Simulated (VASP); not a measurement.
Here is a VASP 6.6.1 calculation.

POSCAR

```
Li2O
1.0
    0.0000000000      2.3050000000      2.3050000000
    2.3050000000      0.0000000000      2.3050000000
    2.3050000000      2.3050000000      0.0000000000
Li O
2 1
Direct
    0.2500000000      0.2500000000      0.2500000000
    0.7500000000      0.7500000000      0.7500000000
    0.0000000000      0.0000000000      0.0000000000
```

The input INCAR.step1:

```
  ALGO = Normal
  EDIFF = 1E-5
  EDIFFG = -0.005
  ENCUT = 830
  GGA = PE
  GGA_COMPAT = F
  IBRION = 2
  ISIF = 3
  ISMEAR = 0
  LASPH = T
  LCHARG = F
  LREAL = F
  LWAVE = T
  NELM = 120
  NELMIN = 4
  NSW = 100
  PREC = Accurate
  SIGMA = 0.01
```

Contents of INCAR.step2:

```
  ALGO = Normal
  EDIFF = 1E-7
  EDIFFG = -0.03
  ENCUT = 830
  GGA_COMPAT = F
  IBRION = 2
  ISIF = 8
  ISMEAR = 0
  ISTART = 1
  LASPH = T
  LCHARG = F
  LMIXTAU = T
  LREAL = F
  LWAVE = F
  METAGGA = R2SCAN
  NELM = 120
  NELMIN = 4
  NSW = 80
  PREC = Accurate
  SIGMA = 0.01
```

Contents of KPOINTS:

```
k-points
0
Gamma
  8 8 8
```

Potentials or basis: VASP PAW PBE potentials, release 64 (Li_sv, O).

Launch:

```sh
$ cat potpaw_PBE.64/Li_sv/POTCAR potpaw_PBE.64/O/POTCAR > POTCAR
$ cp INCAR.step1 INCAR
$ mpirun -np 1 vasp_std > vasp.out
$ cp INCAR.step2 INCAR
$ mpirun -np 1 vasp_std > vasp.out
```

Question: What does it give for the relaxed volume?

Answer: 7.98 Å³/atom.

Question: What does it give for the band gap on the k mesh?

Answer: 5.73 eV (least direct gap 6.34 eV).

Final structure:
```xyz
3
Lattice="0.0000 2.2874 2.2874 2.2874 0.0000 2.2874 2.2874 2.2874 0.0000" Properties=species:S:1:pos:R:3 pbc="T T T"
Li    1.1437    1.1437    1.1437
Li    3.4310    3.4310    3.4310
O     0.0000    0.0000    0.0000
```

Caveat: the PAW data sets were made with another functional, which shifts forces and pressure a little. r2SCAN opens gaps a little over a GGA but as a rule still falls short of measured ones.

Timing: the r2SCAN cell relaxation behind this (3 atoms in its input) took 2.3 min on one MPI rank of Intel Xeon Platinum 8259CL (Skylake/Cascade Lake). The host was shared with other jobs.
